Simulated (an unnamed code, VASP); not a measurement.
PdCl4: VASP beside the unnamed code

```
CELL_PARAMETERS angstrom
0.02677 -0.00271 -3.54124
-0.00250 -7.58198 -0.00581
-10.39035 -0.00344 0.07876
ATOMIC_POSITIONS crystal
Pd 0.99710 0.99980 0.00048
Pd 0.50285 0.50019 0.49953
Cl 0.00950 0.44819 0.64961
Cl 0.99630 0.55225 0.34943
Cl 0.50348 0.05133 0.15060
Cl 0.49092 0.94840 0.85034
Cl 0.50408 0.79914 0.55105
Cl 0.50147 0.20117 0.44815
Cl 0.00057 0.70058 0.05158
Cl 0.99373 0.29894 0.94924
```

Change from the starting cell: cell x1, atoms moved at random (sigma 0.05 Å) and cell strained at random (1.5 %), then relaxed without symmetry.

Alike in both runs: functional PBE; k mesh 6 × 4 × 2; occupations gaussian, width 0.2 eV; no spin polarisation.

The unnamed code relaxed the structure, and its values are those at the end. VASP's run is a single point on that final structure, the one shown.

|  | VASP | unnamed code |
| --- | --- | --- |
| version | VASP 6.6.1 | unnamed code |
| potentials or method | VASP PAW PBE potentials, release 64 (Pd, Cl), cutoff 520 eV | scalar-relativistic, plane waves, PAW |
| valence electrons in the cell | 76 | 92 |

The unnamed code gave:

- gap on the k mesh at the Fermi level (eV): none
- pressure (GPa): 0.0
- rms of the force components (eV/Å): 0.003

**Question.** Estimate VASP's values.

**Answer.** gap on the k mesh at the Fermi level (eV): none; pressure (GPa): -0.2; rms of the force components (eV/Å): 0.012.

A gap of «none» marks a metal or a gap that the smearing closes. VASP's potentials hold 76 valence electrons a cell and the unnamed code's 92, so a difference there can come from the potentials and not from the codes.

Run times:

|  | VASP | unnamed code |
| --- | --- | --- |
| wall time | not given | 203 s |
| run on | 1 core | 1 thread |
| processor | Intel Xeon 6975P-C (Granite Rapids) | Arm Neoverse V2 |
| launch command | `mpirun -np 1 vasp_std > vasp.out` | `dft run input.yaml --threads 1 --pin off --max-ram 2560MiB --backend cpu --events-out ev --progress --plain --runs-dir out` |

Each time is that of a single run on a shared host, so it is rough. The unnamed code's time covers its whole relaxation, of 5 steps. The unnamed code was a development build. These times show the scale of the cost.
